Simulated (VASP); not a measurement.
Here is a VASP 6.6.1 calculation.

Contents of INCAR:

```
SYSTEM = La2Ta
ALGO = Normal
EDIFF = 1E-7
EDIFFG = -0.08
ENCUT = 500
GGA = PE
GGA_COMPAT = .FALSE.
IBRION = 2
ISIF = 3
ISMEAR = 0
LASPH = .TRUE.
LCHARG = .FALSE.
LMAXMIX = 6
LREAL = .FALSE.
LWAVE = .FALSE.
NELM = 200
NELMIN = 4
NSW = 36
PREC = Accurate
SIGMA = 0.2
```

File KPOINTS:

```
k-points
0
G
  6 6 3
  0 0 0
```

The input POSCAR:

```
La2Ta
1.0
    3.5650350900      0.0000000000      0.0000000000
   -1.7825175400      3.0874109500      0.0000000000
    0.0000000000      0.0000000000      6.9408533000
La Ta
2 1
Direct
    0.0000000000      0.0000000000      0.7927711100
    0.0000000000      0.0000000000      0.2072288900
    0.0000000000      0.0000000000      0.5000000000
```

Potentials or basis: VASP PAW PBE potentials, release 64 (La, Ta_pv).

Launch:

```bash
$ cat potpaw_PBE.64/La/POTCAR potpaw_PBE.64/Ta_pv/POTCAR > POTCAR
$ mpirun -np 1 vasp_std > vasp.out
```

Task: What does it give for the relaxed volume?

Result: 28.13 Å³/atom.

Task: What does it give for the relaxed cell?

Result: a = 3.233 Å, b = 3.233 Å, c = 9.327 Å, α = 90.00°, β = 90.00°, γ = 120.00°.

Task: Predict the band gap on the k mesh.

Result: Zero (an odd number of electrons rules out a gap without spin polarisation).

Task: What does it give for the space group after relaxing (to 0.1 Å)?

Result: P6/mmm (No. 191).

Step by step:
```
step  energy change (eV)  largest force (eV/Å)  pressure (GPa)  volume (Å³)
   1              0.0000               16.8002           54.13        76.40
   2             -1.8490                0.0287          -13.88       170.33
   3             -5.4647                5.1109           -4.64       113.63
   4             -6.9837                0.5598           -3.72       101.66
   5             -7.0350                0.7679           -5.63       104.41
   6             -7.5732                1.0692           -0.92        88.87
   7             -7.6555                1.2710            2.75        82.41
   8             -8.0017                1.5354            3.73        78.59
   9             -8.0421                1.7404            5.54        76.03
  10             -8.3345                0.8058            1.31        80.47
  11             -8.3963                0.5449           -0.19        82.98
  12             -8.3807                0.1024           -2.02        88.10
  13             -8.4111                0.3894           -1.05        84.88
  14             -8.4544                0.2150            0.06        83.25
  15             -8.4604                0.1380            0.74        82.40
  16             -8.4661                0.1331            0.16        83.53
  17             -8.4672                0.1317           -0.22        84.31
  18             -8.4698                0.0974           -0.14        84.33
  19             -8.4730                0.0036            0.09        84.40
```

Caveat: a cell axis changed by over 15 % at a fixed basis, so the end point is rough; spin-orbit coupling is left out, which moves the levels of the heavy elements.

Timing: the PBE cell relaxation behind this (3 atoms in its input) took 13 min (wall time) on one MPI rank of Intel Xeon (Emerald Rapids). The host was shared with other jobs, which can slow a run.
